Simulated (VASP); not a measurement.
Fe:

```
Fe
1.0
    -1.36502    1.36502    1.36502
     1.36502   -1.36502    1.36502
     1.36502    1.36502   -1.36502
Fe
1
Cartesian
  0.0000 0.0000 0.0000
```

Base run:

- Program: VASP 6.6.1
- Functional: r2SCAN
- Potentials or basis: VASP PAW PBE potentials, release 64 (Fe)
- Cutoff: 520 eV
- k mesh: 16 × 16 × 16
- Occupations: fermi-dirac, width 0.1 eV
- Spin: no spin polarisation

Its results: band gap on the k mesh zero (band 4 reaches 7.99 eV, above the bottom of band 5 at 5.86 eV); pressure 0.7 GPa.

After a change of settings the same cell gave: band gap on the k mesh zero (band 4 reaches 7.99 eV, above the bottom of band 5 at 5.87 eV); pressure 1.1 GPa. Which change was it?
A. occupations from fermi-dirac, width 0.1 eV to gaussian, width 0.3 eV
B. cutoff from 520 eV to 660 eV; k mesh from 16 × 16 × 16 to 3 × 3 × 3; further incar settings from ALGO = Normal; EDIFF = 1e-07; NBANDS = 10 to ALGO = Normal; EDIFF = 1e-06; NBANDS = 10
C. occupations from fermi-dirac, width 0.1 eV to gaussian, width 0.03 eV
D. occupations from fermi-dirac, width 0.1 eV to gaussian, width 0.1 eV; further incar settings from ALGO = Normal; EDIFF = 1e-07; NBANDS = 10 to ALGO = Normal; EDIFF = 1e-06; NBANDS = 10

A.

Caveats: the PAW data sets were made with another functional, which shifts forces and pressure a little; the run has no spin polarisation.

Time and hardware: 16 timed runs behind this (r2SCAN single point) took 7.8 s to 1.7 min of wall time each (median 34 s), on one MPI rank of Intel Xeon 8259CL or Intel Xeon Platinum 8559C (Emerald Rapids). Launch command: `mpirun -np 1 vasp_std > vasp.out`. The hosts were shared with other jobs.
